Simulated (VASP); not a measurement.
# Ag (P6_3/mmc) in VASP: a series of runs

Runs on Ag. Level: PBEsol. Tasks: single point, relaxation of cell and atoms.

Everything below comes from runs of VASP 6.6.1. Logs are shortened: lines on timing, memory, paths and dates and some standing lists are left out, and cuts for length are marked.

### 1 The cell of the first run

Symmetry: P6_3/mmc, No. 194, hexagonal system. The conventional cell has a = 2.854 Å, b = 2.854 Å, c = 4.720 Å, α = 90.00°, β = 90.00°, γ = 120.00°. Within 3.8 Å of Ag (site symmetry -6m2) lie 12 Ag at 2.85 to 2.88 Å.

This isn't the form of Ag at room conditions, which is fcc.

### 2 Single point, PBEsol

INCAR reads:

```
SYSTEM = Ag
ALGO = Normal ; EDIFF = 1E-6
ENCUT = 500 ; GGA = PS
GGA_COMPAT = .FALSE. ; ISIF = 2
ISMEAR = 0 ; LASPH = .TRUE.
LCHARG = .FALSE. ; LREAL = .FALSE.
LWAVE = .FALSE. ; NBANDS = 18
NELM = 120 ; PREC = Accurate
SIGMA = 0.05
```

KPOINTS reads:

```
k-points
0
G
  9 9 5
  0 0 0
```

POSCAR reads:

```
Ag
1.0
    2.8535238228      0.0000000000      0.0000000000
   -1.4267619114      2.4712241208      0.0000000000
    0.0000000000      0.0000000000      4.7201744779
Ag
2
Direct
    0.3333333333      0.6666666667      0.2500000000
    0.6666666667      0.3333333333      0.7500000000
```

Potentials or basis: VASP PAW PBE potentials, release 64 (Ag).

The run is started by

```sh
> cat potpaw_PBE.64/Ag/POTCAR > POTCAR
> mpirun -np 1 vasp_std > vasp.out
```

OUTCAR:

```text
SYSTEM = Ag
   EDIFF = 1E-6
   ENCUT = 500
   GGA = PS
   ISIF = 2
   ISMEAR = 0
   LASPH = .TRUE.
   LREAL = .FALSE.
   NELM = 120
   PREC = Accurate

 ion  position               nearest neighbor table
   1  0.333  0.667  0.250-   2 2.88   2 2.88   2 2.88   2 2.88   2 2.88   2 2.88
   2  0.667  0.333  0.750-   1 2.88   1 2.88   1 2.88   1 2.88   1 2.88   1 2.88

  LATTYP: Found a hexagonal cell.
 ALAT       =     2.8535238228
 C/A-ratio  =     1.6541563243

  Lattice vectors:

 A1 = (   2.8535238228,   0.0000000000,   0.0000000000)
 A2 = (  -1.4267619114,   2.4712241208,   0.0000000000)
 A3 = (   0.0000000000,   0.0000000000,   4.7201744779)

Analysis of symmetry for initial positions (statically):
=====================================================================
 Subroutine PRICEL returns:
 Original cell was already a primitive cell.

 Routine SETGRP: Setting up the symmetry group for a
 hexagonal supercell.

 Subroutine GETGRP returns: Found 24 space group operations
 (whereof 12 operations were pure point group operations)
 out of a pool of 24 trial point group operations.

The static configuration has the point symmetry D_3d.
 The point group associated with its full space group is D_6h.

Analysis of symmetry for dynamics (positions and initial velocities):
=====================================================================
 Subroutine PRICEL returns:
 Original cell was already a primitive cell.

 Routine SETGRP: Setting up the symmetry group for a
 hexagonal supercell.

 Subroutine GETGRP returns: Found 24 space group operations
 (whereof 12 operations were pure point group operations)
 out of a pool of 24 trial point group operations.

The dynamic configuration has the point symmetry D_3d.
 The point group associated with its full space group is D_6h.

 Subroutine INISYM returns: Found 24 space group operations
 (whereof 12 operations are pure point group operations),
 and found     1 'primitive' translations

----------------------------------------------------------------------------------------

                                     Primitive cell

  volume of cell :      33.2852

  direct lattice vectors                    reciprocal lattice vectors
     2.853523823  0.000000000  0.000000000     0.350443894  0.202328877  0.000000000
    -1.426761911  2.471224121  0.000000000     0.000000000  0.404657753  0.000000000
     0.000000000  0.000000000  4.720174478     0.000000000  0.000000000  0.211856575

  length of vectors
     2.853523823  2.853523823  4.720174478     0.404657753  0.404657753  0.211856575

  position of ions in fractional coordinates (direct lattice)
     0.333333333  0.666666667  0.250000000
     0.666666667  0.333333333  0.750000000

  ion indices of the primitive-cell ions
   primitive index   ion index
                 1           1
                 2           2

----------------------------------------------------------------------------------------

 KPOINTS: k-points

Automatic generation of k-mesh.
 Grid dimensions read from file:
 generate k-points for:    9    9    5

 Generating k-lattice:

  Cartesian coordinates                     Fractional coordinates (reciprocal lattice)
     0.038938210  0.022480986  0.000000000     0.111111111  0.000000000  0.000000000
     0.000000000  0.044961973  0.000000000     0.000000000  0.111111111  0.000000000
     0.000000000  0.000000000  0.042371315     0.000000000  0.000000000  0.200000000

  Length of vectors
     0.044961973  0.044961973  0.042371315

  Shift w.r.t. Gamma in fractional coordinates (k-lattice)
     0.000000000  0.000000000  0.000000000

 Subroutine IBZKPT returns following result:
 ===========================================

 Found     36 irreducible k-points:

 Following reciprocal coordinates:
            Coordinates               Weight
  0.000000  0.000000  0.000000      1.000000
  0.111111  0.000000  0.000000      6.000000
  0.222222  0.000000  0.000000      6.000000
  0.333333  0.000000  0.000000      6.000000
  0.444444  0.000000  0.000000      6.000000
  0.111111  0.111111  0.000000      6.000000
[... 16 lines left out ...]
  0.333333  0.222222  0.200000     24.000000
  0.333333  0.333333  0.200000      4.000000
 [... further k-points ...]
   k-points           NKPTS =     36   k-points in BZ     NKDIM =     36   number of bands    NBANDS=     18
   number of dos      NEDOS =    301   number of ions     NIONS =      2
   total plane-waves  NPLWV =  20736
   dimension x,y,z NGX =    24 NGY =   24 NGZ =   36
   dimension x,y,z NGXF=    48 NGYF=   48 NGZF=   72
   ions per type =               2
   NGX,Y,Z   is equivalent  to a cutoff of  13.98, 13.98, 12.68 a.u.
   NGXF,Y,Z  is equivalent  to a cutoff of  27.96, 27.96, 25.36 a.u.
 SYSTEM =  Ag
   PREC   = accura    normal or accurate (medium, high low for compatibility)
   ISTART =      0    job   : 0-new  1-cont  2-samecut
   ICHARG =      2    charge: 1-file 2-atom 10-const
   ISPIN  =      1    spin polarized calculation?
   LNONCOLLINEAR =      F non collinear calculations
   LSORBIT =      F    spin-orbit coupling
   LASPH  =      T    aspherical Exc in radial PAW
   ENCUT  =  500.0 eV  36.75 Ry    6.06 a.u.   5.20  5.20  8.61*2*pi/ulx,y,z
   NELM   =    120;   NELMIN=  2; NELMDL= -5     # of ELM steps
   EDIFF  = 0.1E-05   stopping-criterion for ELM
   LREAL  =      F    real-space projection
   EDIFFG = 0.1E-04   stopping-criterion for IOM
   NSW    =      0    number of steps for IOM
   IBRION =     -1    ionic relax: 0-MD 1-quasi-New 2-CG
   NFREE  =      0    steps in history (QN), initial steepest desc. (CG)
   ISIF   =      2    stress and relaxation
   ISYM   =      2    0-nonsym 1-usesym 2-fastsym
   POTIM  = 0.5000    time-step for ionic-motion
   TEBEG  =    0.0;   TEEND  =   0.0 temperature during run
   PSTRESS=    0.0 pullay stress
   NELECT =      22.0000    total number of electrons
   NUPDOWN=      -1.0000    fix difference up-down
   EMIN   =  10.00;   EMAX   =-10.00  energy-range for DOS
   EFERMI =   0.00;   METHOD = LEGACY
   ISMEAR =     0;   SIGMA  =   0.05  broadening in eV -4-tet -1-fermi 0-gaus
   EFERMI_NEDOS =   21; number of points for ismear=-14 and -15
   IALGO  =     38    algorithm
   IMIX   =      4    mixing-type and parameters
     AMIX     =   0.40;   BMIX     =  1.00
     AMIX_MAG =   1.60;   BMIX_MAG =  1.00
  volume/ion in A,a.u.               =      16.64       112.31
  Fermi-wavevector in a.u.,A,eV,Ry     =   1.426040  2.694826 27.668688  2.033591
  Thomas-Fermi vector in A             =   2.546360
   LORBIT       =      0    0 simple, 1 ext, 2 COOP (PROOUT), +10 PAW based schemes
   GGA     = PS    functional components
   LHFCALC =     F    Hartree Fock is set to
   AEXX    =    0.0000 exact exchange contribution
   IVDW    =     0    specifies the selected vdW correction
   LEPSILON=     F    determine dielectric tensor
   LRPA    =     F    only Hartree local field effects (RPA)
 non-spin polarized calculation
 Gauss-broadening in eV      SIGMA  =   0.05
  energy-cutoff  :      500.00
  volume of cell :       33.29
 maximum number of plane-waves:       858
 NGX is ok and might be reduce to    24

 number of electron      21.9999997 magnetization

 Free energy of the ion-electron system (eV)
  ---------------------------------------------------
  ext. energy  EPLUGINS =         0.00000000
  ---------------------------------------------------
  free energy    TOTEN  =        -6.65424288 eV

  energy without entropy =       -6.65392167  energy(sigma->0) =       -6.65408228

 E-fermi :   8.5111     XC(G=0): -12.5568

 val. band max:        8.4621681353   @ k =   0.1111   0.1111   0.2000
 cond. band min:       8.8418209961   @ k =   0.2222   0.0000   0.2000
 fundamental gap:      0.3796528608
 Fermi energy:         8.5110643616

 k-point     1 :       0.0000    0.0000    0.0000
  band No.  band energies     occupation
      1       0.5605      2.00000
      2       2.0080      2.00000
      3       3.6468      2.00000
      4       3.7965      2.00000
      5       3.7965      2.00000
      6       4.0369      2.00000
[... 10 lines left out ...]
     17      27.2995      0.00000
     18      27.2995      0.00000

 k-point     2 :       0.1111    0.0000    0.0000
  band No.  band energies     occupation
      1       0.9081      2.00000
      2       2.2118      2.00000
      3       3.5042      2.00000
      4       3.9004      2.00000
      5       3.9877      2.00000
      6       4.0024      2.00000
[... 10 lines left out ...]
     17      26.3256      0.00000
     18      27.6902      0.00000

 k-point     3 :       0.2222    0.0000    0.0000
  band No.  band energies     occupation
      1       1.7816      2.00000
      2       2.5186      2.00000
      3       3.4209      2.00000
      4       3.5543      2.00000
      5       3.8052      2.00000
      6       4.1306      2.00000
[... 10 lines left out ...]
     17      25.0940      0.00000
     18      26.5274      0.00000

 k-point     4 :       0.3333    0.0000    0.0000
  band No.  band energies     occupation
      1       2.2842      2.00000
      2       2.4539      2.00000
      3       2.8730      2.00000
      4       3.9032      2.00000
      5       3.9657      2.00000
      6       4.0193      2.00000
[... 10 lines left out ...]
     17      22.2542      0.00000
     18      25.4194      0.00000

 k-point     5 :       0.4444    0.0000    0.0000
  band No.  band energies     occupation
      1       2.1141      2.00000
      2       2.4414      2.00000
      3       2.5082      2.00000
      4       3.7684      2.00000
      5       4.0287      2.00000
      6       4.1971      2.00000
[... 10 lines left out ...]
     17      19.6146      0.00000
     18      24.6156      0.00000

 k-point     6 :       0.1111    0.1111    0.0000
  band No.  band energies     occupation
      1       1.5419      2.00000
      2       2.5241      2.00000
      3       3.2961      2.00000
      4       3.8304      2.00000
      5       3.8634      2.00000
      6       4.0746      2.00000
[... 10 lines left out ...]
     17      26.5290      0.00000
     18      26.7951      0.00000

 k-point     7 :       0.2222    0.1111    0.0000
  band No.  band energies     occupation
      1       2.4070      2.00000
      2       2.6515      2.00000
      3       3.1403      2.00000
      4       3.3542      2.00000
      5       3.8362      2.00000
      6       3.8801      2.00000
[... 10 lines left out ...]
     17      24.3715      0.00000
     18      25.2174      0.00000

 k-point     8 :       0.3333    0.1111    0.0000
  band No.  band energies     occupation
      1       2.3828      2.00000
      2       2.6330      2.00000
      3       2.6564      2.00000
      4       3.7200      2.00000
      5       4.0646      2.00000
      6       4.1067      2.00000
[... 10 lines left out ...]
     17      20.8443      0.00000
     18      24.0901      0.00000
[... 229 lines left out ...]
     17      23.9054      0.00000
     18      25.7865      0.00000

 k-point    20 :       0.3333    0.1111    0.2000
  band No.  band energies     occupation
      1       2.3069      2.00000
      2       2.4950      2.00000
      3       3.0856      2.00000
      4       3.2748      2.00000
      5       3.8168      2.00000
      6       4.2800      2.00000
[... 10 lines left out ...]
     17      22.7573      0.00000
     18      23.1859      0.00000

 k-point    21 :       0.4444    0.1111    0.2000
  band No.  band energies     occupation
      1       2.2051      2.00000
      2       2.3599      2.00000
      3       3.0211      2.00000
      4       3.3124      2.00000
      5       3.7072      2.00000
      6       4.4651      2.00000
[... 10 lines left out ...]
     17      20.5015      0.00000
     18      22.5899      0.00000

 k-point    22 :       0.2222    0.2222    0.2000
  band No.  band energies     occupation
      1       2.6704      2.00000
      2       2.8231      2.00000
      3       3.0536      2.00000
      4       3.2044      2.00000
      5       3.9370      2.00000
      6       4.0368      2.00000
[... 10 lines left out ...]
     17      20.7968      0.00000
     18      24.9215      0.00000

 k-point    23 :       0.3333    0.2222    0.2000
  band No.  band energies     occupation
      1       2.5130      2.00000
      2       2.8350      2.00000
      3       3.1101      2.00000
      4       3.2899      2.00000
      5       3.6673      2.00000
      6       4.2190      2.00000
[... 10 lines left out ...]
     17      20.3031      0.00000
     18      22.2640      0.00000

 k-point    24 :       0.3333    0.3333    0.2000
  band No.  band energies     occupation
      1       2.6918      2.00000
      2       3.0093      2.00000
      3       3.0093      2.00000
      4       3.4750      2.00000
      5       3.7760      2.00000
      6       3.7760      2.00000
[... 10 lines left out ...]
     17      21.9152      0.00000
     18      21.9152      0.00000

 [... further k-points ...]

------------------------ aborting loop because EDIFF is reached ----------------------------------------

  FORCE on cell =-STRESS in cart. coord.  units (eV):
  Direction    XX          YY          ZZ          XY          YZ          ZX
  --------------------------------------------------------------------------------------
  -------------------------------------------------------------------------------------
  Total       -0.0415475     -0.0415475     -0.0435233      0.0000000      0.0000000      0.0000000
  in kB       -1.9998797     -1.9998797     -2.0949832      0.0000000      0.0000000      0.0000000
  external PRESSURE =      -2.0315809 kB  Pullay stress =       0.0000000 kB

 VOLUME and BASIS-vectors are now :
 -----------------------------------------------------------------------------
  energy-cutoff  :      500.00
  volume of cell :       33.29
      direct lattice vectors                 reciprocal lattice vectors
     2.853523823  0.000000000  0.000000000     0.350443894  0.202328877  0.000000000
    -1.426761911  2.471224121  0.000000000     0.000000000  0.404657753  0.000000000
     0.000000000  0.000000000  4.720174478     0.000000000  0.000000000  0.211856575

 POSITION                                       TOTAL-FORCE (eV/Angst)
 -----------------------------------------------------------------------------------
     -0.00000      1.64748      1.18004         0.000000     -0.000000     -0.000000
      1.42676      0.82374      3.54013        -0.000000      0.000000      0.000000
 -----------------------------------------------------------------------------------
    total drift:                               -0.000000      0.000000     -0.000000

  FREE ENERGIE OF THE ION-ELECTRON SYSTEM (eV)
  ---------------------------------------------------
  free  energy   TOTEN  =        -6.6542428830 eV

  energy  without entropy=       -6.6539216725  energy(sigma->0) =       -6.65408228
```

Wall time 14 s (1 thread of Intel Xeon 8481C, shared host); peak memory 0.16 GiB.

What came out:

```yaml
Free_energy: -6.6542 eV
Pressure: -0.2 GPa
Band_gap_on_the_k_mesh: zero (bands 11 and 12 overlap by 7.30 eV)
```

Caveat: the PAW data sets were made with another functional, which shifts forces and pressure a little.

### 3 Relaxation of cell and atoms, PBEsol

This run uses another cell than the first one, of 17.81 Å³/atom.

INCAR reads:

```
SYSTEM = Ag
PREC     = Accurate       ! precision mode
ENCUT    = 500            ! plane-wave cutoff, eV
EDIFF    = 1E-7           ! SCF threshold, eV
ISMEAR   = 0              ! smearing method
SIGMA    = 0.05           ! smearing width, eV
LREAL    = .False.        ! projectors in reciprocal space
LASPH    = .True.         ! aspherical terms in the spheres
NELM     = 120            ! most SCF steps
ALGO     = Normal         ! electronic algorithm
ISIF     = 3              ! what is computed and relaxed
LWAVE    = .False.        ! write WAVECAR
LCHARG   = .False.        ! write CHGCAR
GGA      = PS             ! functional
IBRION   = 2              ! ionic algorithm
NSW      = 80             ! ionic steps
EDIFFG   = -0.03          ! ionic threshold
GGA_COMPAT= .False.      
NELMIN   = 4
```

KPOINTS reads:

```
regular mesh
0
Gamma
  9 9 5
  0 0 0
```

POSCAR reads:

```
Ag
1.0
    2.9300000000      0.0000000000      0.0000000000
   -1.4650000000      2.5374544331      0.0000000000
    0.0000000000      0.0000000000      4.7900000000
Ag
2
Direct
    0.3333330000      0.6666670000      0.2500000000
    0.6666670000      0.3333330000      0.7500000000
```

Potentials or basis: VASP PAW PBE potentials, release 64 (Ag).

The run is started by

```sh
> cat potpaw_PBE.64/Ag/POTCAR > POTCAR
> mpirun -np 1 vasp_std > vasp.out
```

Wall time 50 s (1 thread of Intel Xeon 8481C, shared host); peak memory 0.16 GiB.

Results (log left out):

```yaml
Free_energy: -6.6555 eV
Relaxed_volume: 16.58 Å³/atom
Relaxed_cell: a = 2.850 Å, b = 2.850 Å, c = 4.714 Å, α = 90.00°, β = 90.00°, γ = 120.00°
Space_group_after_relaxing_to_0.1_Å: P6_3/mmc (No. 194)
Energy_gained_by_relaxing: 28.4 meV/atom
Ionic_steps: 6
Pressure_after_relaxing: 0.2 GPa
Band_gap_on_the_k_mesh: zero (bands 11 and 12 overlap by 7.32 eV)
```

The path:
| step | energy change (eV) | largest force (eV/Å) | pressure (GPa) | volume (Å³) |
| --- | --- | --- | --- | --- |
| 1 | 0.0000 | 0.0000 | -6.81 | 35.61 |
| 2 | -0.0338 | 0.0000 | 5.65 | 31.85 |
| 3 | -0.0563 | 0.0000 | 0.03 | 33.20 |
| 4 | -0.0563 | 0.0000 | 0.20 | 33.16 |
| 5 | -0.0567 | 0.0000 | 0.17 | 33.17 |
| 6 | -0.0567 | 0.0000 | 0.16 | 33.17 |

Final structure:
```
Ag
1.0
     2.85045    0.00000    0.00000
    -1.42522    2.46856    0.00000
     0.00000    0.00000    4.71356
Ag
2
Cartesian
  0.0000 1.6457 1.1784
  1.4252 0.8229 3.5352
```

Levels at points of the mesh, in eV from the Fermi level:
| k point | band 7 | band 8 | band 9 | band 10 | band 11 | band 12 | band 13 | band 14 | band 15 |
| --- | --- | --- | --- | --- | --- | --- | --- | --- | --- |
| (0.00, 0.00, 0.00) | -4.49 | -4.05 | -4.05 | -3.03 | -3.03 | -0.57 | 3.62 | 15.84 | 17.48 |

Caveat: the PAW data sets were made with another functional, which shifts forces and pressure a little.

The gap in the log of VASP goes by the Fermi energy; the results here count the filled bands.